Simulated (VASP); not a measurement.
# AcS2 (Fm-3m) in VASP: further runs

Runs on AcS2. Level: PBEsol. Tasks: single point.

Program: VASP 6.6.1. These are calculated values, not measurements. Logs are shortened: lines on timing, memory, paths and dates and some standing lists are left out, and cuts for length are marked.

## Step 1: The cell of the first run

It takes space group Fm-3m (No. 225, cubic). The conventional cell has a = 6.929 Å, b = 6.929 Å, c = 6.929 Å, α = 90.00°, β = 90.00°, γ = 90.00°. Within 4.0 Å of Ac (site symmetry m-3m) lie 8 S at 3.00 Å. S (site symmetry -43m) has 4 Ac at 3.00 Å and 6 S at 3.46 Å within 4.0 Å.

## Step 2: Single point, PBEsol (27.73 Å³/atom)

File INCAR:

```
SYSTEM = AcS2
PREC = Accurate
ENCUT = 500
EDIFF = 1E-6
ISMEAR = 0
SIGMA = 0.05
LREAL = .FALSE.
LASPH = .TRUE.
NELM = 200
ALGO = Normal
ISIF = 2
LWAVE = .FALSE.
LCHARG = .TRUE.
GGA = PS
LELF = .TRUE.
LVHAR = .TRUE.
NBANDS = 18
GGA_COMPAT = .FALSE.
LMAXMIX = 6
```

File KPOINTS:

```
Automatic mesh
0
G
  4 4 4
  0 0 0
```

File POSCAR:

```
AcS2
1.0
    0.0000000000      3.4647210407      3.4647210407
    3.4647210407      0.0000000000      3.4647210407
    3.4647210407      3.4647210407      0.0000000000
Ac S
1 2
Direct
    0.0000000000      0.0000000000      0.0000000000
    0.2500000000      0.2500000000      0.2500000000
    0.7500000000      0.7500000000      0.7500000000
```

Potentials or basis: VASP PAW PBE potentials, release 64 (Ac, S).

Started as:

```bash
cat potpaw_PBE.64/Ac/POTCAR potpaw_PBE.64/S/POTCAR > POTCAR
mpirun -np 1 vasp_std > vasp.out
```

OUTCAR:

```text
SYSTEM = AcS2
   PREC = Accurate
   ENCUT = 500
   EDIFF = 1E-6
   ISMEAR = 0
   LREAL = .FALSE.
   LASPH = .TRUE.
   NELM = 200
   ISIF = 2
   GGA = PS

 ion  position               nearest neighbor table
   1  0.000  0.000  0.000-   3 3.00   3 3.00   3 3.00   2 3.00   3 3.00   2 3.00   2 3.00   2 3.00

   2  0.250  0.250  0.250-   1 3.00   1 3.00   1 3.00   1 3.00
   3  0.750  0.750  0.750-   1 3.00   1 3.00   1 3.00   1 3.00

  LATTYP: Found a face centered cubic cell.
 ALAT       =     6.9294420814

  Lattice vectors:

 A1 = (   0.0000000000,   3.4647210407,   3.4647210407)
 A2 = (   3.4647210407,   0.0000000000,   3.4647210407)
 A3 = (   3.4647210407,   3.4647210407,   0.0000000000)

Analysis of symmetry for initial positions (statically):
=====================================================================
 Subroutine PRICEL returns:
 Original cell was already a primitive cell.

 Routine SETGRP: Setting up the symmetry group for a
 face centered cubic supercell.

 Subroutine GETGRP returns: Found 48 space group operations
 (whereof 48 operations were pure point group operations)
 out of a pool of 48 trial point group operations.

The static configuration has the point symmetry O_h .

Analysis of symmetry for dynamics (positions and initial velocities):
=====================================================================
 Subroutine PRICEL returns:
 Original cell was already a primitive cell.

 Routine SETGRP: Setting up the symmetry group for a
 face centered cubic supercell.

 Subroutine GETGRP returns: Found 48 space group operations
 (whereof 48 operations were pure point group operations)
 out of a pool of 48 trial point group operations.

The dynamic configuration has the point symmetry O_h .

 Subroutine INISYM returns: Found 48 space group operations
 (whereof 48 operations are pure point group operations),
 and found     1 'primitive' translations

----------------------------------------------------------------------------------------

                                     Primitive cell

  volume of cell :      83.1830

  direct lattice vectors                    reciprocal lattice vectors
     0.000000000  3.464721041  3.464721041    -0.144311763  0.144311763  0.144311763
     3.464721041  0.000000000  3.464721041     0.144311763 -0.144311763  0.144311763
     3.464721041  3.464721041  0.000000000     0.144311763  0.144311763 -0.144311763

  length of vectors
     4.899855486  4.899855486  4.899855486     0.249955305  0.249955305  0.249955305

  position of ions in fractional coordinates (direct lattice)
     0.000000000  0.000000000  0.000000000
     0.250000000  0.250000000  0.250000000
     0.750000000  0.750000000  0.750000000

  ion indices of the primitive-cell ions
   primitive index   ion index
                 1           1
                 2           2
                 3           3

----------------------------------------------------------------------------------------

 KPOINTS: Automatic mesh

Automatic generation of k-mesh.
 Grid dimensions read from file:
 generate k-points for:    4    4    4

 Generating k-lattice:

  Cartesian coordinates                     Fractional coordinates (reciprocal lattice)
    -0.036077941  0.036077941  0.036077941     0.250000000  0.000000000  0.000000000
     0.036077941 -0.036077941  0.036077941     0.000000000  0.250000000  0.000000000
     0.036077941  0.036077941 -0.036077941     0.000000000  0.000000000  0.250000000

  Length of vectors
     0.062488826  0.062488826  0.062488826

  Shift w.r.t. Gamma in fractional coordinates (k-lattice)
     0.000000000  0.000000000  0.000000000

 Subroutine IBZKPT returns following result:
 ===========================================

 Found      8 irreducible k-points:

 Following reciprocal coordinates:
            Coordinates               Weight
  0.000000  0.000000  0.000000      1.000000
  0.250000  0.000000  0.000000      8.000000
  0.500000  0.000000  0.000000      4.000000
  0.250000  0.250000  0.000000      6.000000
  0.500000  0.250000  0.000000     24.000000
 -0.250000  0.250000  0.000000     12.000000
  0.500000  0.500000  0.000000      3.000000
 -0.250000  0.500000  0.250000      6.000000
   k-points           NKPTS =      8   k-points in BZ     NKDIM =      8   number of bands    NBANDS=     18
   number of dos      NEDOS =    301   number of ions     NIONS =      3
   total plane-waves  NPLWV =  46656
   dimension x,y,z NGX =    36 NGY =   36 NGZ =   36
   dimension x,y,z NGXF=    72 NGYF=   72 NGZF=   72
   ions per type =               1   2
   NGX,Y,Z   is equivalent  to a cutoff of  12.21, 12.21, 12.21 a.u.
   NGXF,Y,Z  is equivalent  to a cutoff of  24.43, 24.43, 24.43 a.u.
 SYSTEM =  AcS2
   PREC   = accura    normal or accurate (medium, high low for compatibility)
   ISTART =      0    job   : 0-new  1-cont  2-samecut
   ICHARG =      2    charge: 1-file 2-atom 10-const
   ISPIN  =      1    spin polarized calculation?
   LNONCOLLINEAR =      F non collinear calculations
   LSORBIT =      F    spin-orbit coupling
   LASPH  =      T    aspherical Exc in radial PAW
   ENCUT  =  500.0 eV  36.75 Ry    6.06 a.u.   8.93  8.93  8.93*2*pi/ulx,y,z
   NELM   =    200;   NELMIN=  2; NELMDL= -5     # of ELM steps
   EDIFF  = 0.1E-05   stopping-criterion for ELM
   LREAL  =      F    real-space projection
   EDIFFG = 0.1E-04   stopping-criterion for IOM
   NSW    =      0    number of steps for IOM
   IBRION =     -1    ionic relax: 0-MD 1-quasi-New 2-CG
   NFREE  =      0    steps in history (QN), initial steepest desc. (CG)
   ISIF   =      2    stress and relaxation
   ISYM   =      2    0-nonsym 1-usesym 2-fastsym
   POTIM  = 0.5000    time-step for ionic-motion
   TEBEG  =    0.0;   TEEND  =   0.0 temperature during run
   PSTRESS=    0.0 pullay stress
   NELECT =      23.0000    total number of electrons
   NUPDOWN=      -1.0000    fix difference up-down
   EMIN   =  10.00;   EMAX   =-10.00  energy-range for DOS
[... 5 lines left out ...]
     AMIX     =   0.40;   BMIX     =  1.00
     AMIX_MAG =   1.60;   BMIX_MAG =  1.00
  volume/ion in A,a.u.               =      27.73       187.12
  Fermi-wavevector in a.u.,A,eV,Ry     =   1.066529  2.015447 15.476399  1.137483
  Thomas-Fermi vector in A             =   2.202116
   LORBIT       =      0    0 simple, 1 ext, 2 COOP (PROOUT), +10 PAW based schemes
   GGA     = PS    functional components
   LHFCALC =     F    Hartree Fock is set to
   AEXX    =    0.0000 exact exchange contribution
   IVDW    =     0    specifies the selected vdW correction
   LEPSILON=     F    determine dielectric tensor
   LRPA    =     F    only Hartree local field effects (RPA)
 non-spin polarized calculation
 Gauss-broadening in eV      SIGMA  =   0.05
  energy-cutoff  :      500.00
  volume of cell :       83.18
 maximum number of plane-waves:      2148
   NGX = 17   NGY = 17   NGZ = 17

 number of electron      22.9999997 magnetization

 Free energy of the ion-electron system (eV)
  ---------------------------------------------------
  ext. energy  EPLUGINS =         0.00000000
  ---------------------------------------------------
  free energy    TOTEN  =       -17.96533614 eV

  energy without entropy =      -17.96211538  energy(sigma->0) =      -17.96372576

 E-fermi :   3.8596     XC(G=0):  -9.4982

 val. band max:        3.8132756876   @ k =   0.0000   0.0000   0.0000
 cond. band min:       3.9067808909   @ k =   0.2500   0.2500   0.0000
 fundamental gap:      0.0935052033
 Fermi energy:         3.8596374221

 k-point     1 :       0.0000    0.0000    0.0000
  band No.  band energies     occupation
      1     -29.4781      2.00000
      2      -9.3062      2.00000
      3      -9.3062      2.00000
      4      -9.3062      2.00000
      5      -7.9904      2.00000
      6      -6.4768      2.00000
[... 10 lines left out ...]
     17      11.2040      0.00000
     18      11.2672      0.00000

 k-point     2 :       0.2500    0.0000    0.0000
  band No.  band energies     occupation
      1     -29.4733      2.00000
      2      -9.9022      2.00000
      3      -9.3402      2.00000
      4      -9.3402      2.00000
      5      -7.2964      2.00000
      6      -6.5364      2.00000
[... 10 lines left out ...]
     17      10.4793      0.00000
     18      10.4793      0.00000

 k-point     3 :       0.5000    0.0000    0.0000
  band No.  band energies     occupation
      1     -29.4684      2.00000
      2     -10.2450      2.00000
      3      -9.3735      2.00000
      4      -9.3735      2.00000
      5      -7.3638      2.00000
      6      -5.9728      2.00000
[... 10 lines left out ...]
     17      10.5558      0.00000
     18      10.5558      0.00000

 k-point     4 :       0.2500    0.2500    0.0000
  band No.  band energies     occupation
      1     -29.4717      2.00000
      2      -9.9981      2.00000
      3      -9.3889      2.00000
      4      -9.3889      2.00000
      5      -6.8273      2.00000
      6      -6.8173      2.00000
[... 10 lines left out ...]
     17       9.9789      0.00000
     18      10.8401      0.00000

 k-point     5 :       0.5000    0.2500    0.0000
  band No.  band energies     occupation
      1     -29.4668      2.00000
      2     -10.1770      2.00000
      3      -9.6726      2.00000
      4      -9.4219      2.00000
      5      -6.8339      2.00000
      6      -6.2091      2.00000
[... 10 lines left out ...]
     17      10.0593      0.00000
     18      10.8020      0.00000

 k-point     6 :      -0.2500    0.2500    0.0000
  band No.  band energies     occupation
      1     -29.4684      2.00000
      2     -10.0411      2.00000
      3      -9.7277      2.00000
      4      -9.3739      2.00000
      5      -6.6478      2.00000
      6      -6.5649      2.00000
[... 10 lines left out ...]
     17      10.6319      0.00000
     18      10.6742      0.00000

 k-point     7 :       0.5000    0.5000    0.0000
  band No.  band energies     occupation
      1     -29.4652      2.00000
      2     -10.3759      2.00000
      3      -9.4692      2.00000
      4      -9.4692      2.00000
      5      -7.1059      2.00000
      6      -5.8446      2.00000
[... 10 lines left out ...]
     17      10.4367      0.00000
     18      10.4491      0.00000

 k-point     8 :      -0.2500    0.5000    0.2500
  band No.  band energies     occupation
      1     -29.4652      2.00000
      2     -10.0020      2.00000
      3     -10.0020      2.00000
      4      -9.4726      2.00000
      5      -6.3929      2.00000
      6      -6.3929      2.00000
[... 10 lines left out ...]
     17      10.3674      0.00000
     18      10.3675      0.00000

------------------------ aborting loop because EDIFF is reached ----------------------------------------

  FORCE on cell =-STRESS in cart. coord.  units (eV):
  Direction    XX          YY          ZZ          XY          YZ          ZX
  --------------------------------------------------------------------------------------
  -------------------------------------------------------------------------------------
  Total       -0.0487574     -0.0487574     -0.0487574     -0.0000000      0.0000000     -0.0000000
  in kB       -0.9391105     -0.9391105     -0.9391105     -0.0000000      0.0000000     -0.0000000
  external PRESSURE =      -0.9391105 kB  Pullay stress =       0.0000000 kB

 VOLUME and BASIS-vectors are now :
 -----------------------------------------------------------------------------
  energy-cutoff  :      500.00
  volume of cell :       83.18
      direct lattice vectors                 reciprocal lattice vectors
     0.000000000  3.464721041  3.464721041    -0.144311763  0.144311763  0.144311763
     3.464721041  0.000000000  3.464721041     0.144311763 -0.144311763  0.144311763
     3.464721041  3.464721041  0.000000000     0.144311763  0.144311763 -0.144311763

 POSITION                                       TOTAL-FORCE (eV/Angst)
 -----------------------------------------------------------------------------------
      0.00000      0.00000      0.00000        -0.000000      0.000000     -0.000000
      1.73236      1.73236      1.73236         0.000000     -0.000000      0.000000
      5.19708      5.19708      5.19708        -0.000000     -0.000000     -0.000000
 -----------------------------------------------------------------------------------
    total drift:                                0.000000      0.000000      0.000000

  FREE ENERGIE OF THE ION-ELECTRON SYSTEM (eV)
  ---------------------------------------------------
  free  energy   TOTEN  =       -17.9653361392 eV

  energy  without entropy=      -17.9621153806  energy(sigma->0) =      -17.96372576
```

Wall time 39 s (1 thread of Intel Xeon 8259CL, shared host); peak memory 0.21 GiB.

What came out:

```yaml
Free_energy: -17.9653 eV
Pressure: -0.1 GPa
Band_gap_on_the_k_mesh: zero (an odd number of electrons rules out a gap without spin polarisation)
```

Levels at points of the mesh, in eV from the Fermi level:
| k point | band 9 | band 10 | band 11 | band 12 | band 13 | band 14 |
| --- | --- | --- | --- | --- | --- | --- |
| (0.00, 0.00, 0.00) | -3.03 | -0.05 | -0.05 | -0.05 | 3.49 | 3.49 |
| (0.50, 0.00, 0.00) | -1.64 | -1.27 | -0.79 | -0.79 | 4.39 | 4.39 |
| (0.50, 0.50, 0.00) | -1.65 | -0.44 | -0.44 | 0.21 | 3.27 | 5.42 |

Caveat: the k points lie up to 0.39 Å⁻¹ apart, too coarse for converged energies and pressures of a metal; the PAW data sets were made with another functional, which shifts forces and pressure a little; spin-orbit coupling is left out, which moves the levels of the heavy elements; an odd number of electrons without spin polarisation forces a metal; a magnetic or distorted state may lie lower.

## Step 3: Single point, PBEsol (29.19 Å³/atom)

This run uses another cell than the first one, of 29.19 Å³/atom.

File INCAR:

```
ALGO = Normal
EDIFF = 1E-6
ENCUT = 500
GGA = PS
GGA_COMPAT = False
ISIF = 2
ISMEAR = 0
LASPH = True
LCHARG = False
LMAXMIX = 6
LREAL = False
LWAVE = False
NBANDS = 18
NELM = 200
PREC = Accurate
SIGMA = 0.05
```

File KPOINTS:

```
k-points
0
Gamma
  4 4 4
```

File POSCAR:

```
AcS2
1.0
    0.0000000000      3.5244693519      3.5244693519
    3.5244693519      0.0000000000      3.5244693519
    3.5244693519      3.5244693519      0.0000000000
Ac S
1 2
Direct
    0.0000000000      0.0000000000      0.0000000000
    0.2500000000      0.2500000000      0.2500000000
    0.7500000000      0.7500000000      0.7500000000
```

Potentials or basis: VASP PAW PBE potentials, release 64 (Ac, S).

Started as:

```bash
cat potpaw_PBE.64/Ac/POTCAR potpaw_PBE.64/S/POTCAR > POTCAR
mpirun -np 1 vasp_std > vasp.out
```

Wall time 29 s (1 thread of Intel Xeon 8259CL, shared host); peak memory 0.21 GiB.

It converged, with:

```yaml
Free_energy: -17.9240 eV
Pressure: -2.9 GPa
Band_gap_on_the_k_mesh: zero (an odd number of electrons rules out a gap without spin polarisation)
```

Levels at points of the mesh, in eV from the Fermi level:
| k point | band 7 | band 8 | band 9 | band 10 | band 11 | band 12 | band 13 | band 14 | band 15 | band 16 |
| --- | --- | --- | --- | --- | --- | --- | --- | --- | --- | --- |
| (0.00, 0.00, 0.00) | -2.82 | -2.82 | -2.82 | -0.03 | -0.03 | -0.03 | 3.53 | 3.53 | 4.54 | 7.15 |
| (0.50, 0.00, 0.00) | -2.14 | -2.14 | -1.58 | -1.21 | -0.76 | -0.76 | 4.35 | 4.35 | 5.10 | 5.93 |
| (0.50, 0.50, 0.00) | -3.42 | -1.60 | -1.60 | -0.39 | -0.39 | 0.23 | 3.28 | 5.42 | 5.44 | 5.45 |

Caveat: the k points lie up to 0.39 Å⁻¹ apart, too coarse for converged energies and pressures of a metal; the PAW data sets were made with another functional, which shifts forces and pressure a little; spin-orbit coupling is left out, which moves the levels of the heavy elements; an odd number of electrons without spin polarisation forces a metal; a magnetic or distorted state may lie lower.

## Step 4: Single point, PBEsol (30.72 Å³/atom)

This run uses another cell than the first one, of 30.72 Å³/atom.

File INCAR:

```
SYSTEM = AcS2
PREC = Accurate ; ENCUT = 500
EDIFF = 1E-6 ; ISMEAR = 0
SIGMA = 0.05 ; LREAL = .FALSE.
LASPH = .TRUE. ; NELM = 200
ALGO = Normal ; ISIF = 2
LWAVE = .FALSE. ; LCHARG = .FALSE.
GGA = PS ; NBANDS = 18
GGA_COMPAT = .FALSE. ; LMAXMIX = 6
```

File KPOINTS:

```
Automatic mesh
0
G
  4 4 4
  0 0 0
```

File POSCAR:

```
AcS2
1.0
    0.0000000000      3.5852480089      3.5852480089
    3.5852480089      0.0000000000      3.5852480089
    3.5852480089      3.5852480089      0.0000000000
Ac S
1 2
Direct
    0.0000000000      0.0000000000      0.0000000000
    0.2500000000      0.2500000000      0.2500000000
    0.7500000000      0.7500000000      0.7500000000
```

Started as:

```bash
cat potpaw_PBE.64/Ac/POTCAR potpaw_PBE.64/S/POTCAR > POTCAR
mpirun -np 1 vasp_std > vasp.out
```

It took 44 s on 1 thread of Intel Xeon 8259CL, shared host; peak memory 0.24 GiB.

It converged, with:

* Free energy: -17.8084 eV
* Pressure: -5.1 GPa
* Band gap on the k mesh: zero (an odd number of electrons rules out a gap without spin polarisation)

Levels at points of the mesh, in eV from the Fermi level:
```csv
k point,band 7,band 8,band 9,band 10,band 11,band 12,band 13,band 14,band 15,band 16
"(0.00, 0.00, 0.00)",-2.61,-2.61,-2.61,-0.01,-0.01,-0.01,3.55,3.55,4.31,6.97
"(0.50, 0.00, 0.00)",-1.97,-1.97,-1.52,-1.14,-0.72,-0.72,4.30,4.30,5.11,5.69
"(0.50, 0.50, 0.00)",-3.21,-1.55,-1.55,-0.35,-0.35,0.24,3.28,5.24,5.27,5.47
```

Caveat: the k points lie up to 0.38 Å⁻¹ apart, too coarse for converged energies and pressures of a metal; the PAW data sets were made with another functional, which shifts forces and pressure a little; spin-orbit coupling is left out, which moves the levels of the heavy elements; an odd number of electrons without spin polarisation forces a metal; a magnetic or distorted state may lie lower.

## Step 5: Summary

| cell | gap on the mesh (eV) | pressure (GPa) |
| --- | --- | --- |
| a = 4.900 Å, angles 60.0°, 3 atoms | none | -0.1 |
| a = 4.984 Å, angles 60.0°, 3 atoms | none | -2.9 |
| a = 5.070 Å, angles 60.0°, 3 atoms | none | -5.1 |

Alike in all rows: task single point; level PBEsol; potentials or basis VASP PAW PBE potentials, release 64 (Ac, S); no spin polarisation; k mesh 4 × 4 × 4; cutoff (eV) 500; smearing gaussian 0.05 eV.

Caveats: all runs use coarse meshes; the PAW data sets were made with another functional, which shifts forces and pressure a little; spin-orbit coupling is left out, which moves the levels of the heavy elements; an odd number of electrons without spin polarisation forces a metal; a magnetic or distorted state may lie lower.

Absolute energies hang on the potentials; compare differences alone.

The gap in the log of VASP goes by the Fermi energy; the results here count the filled bands.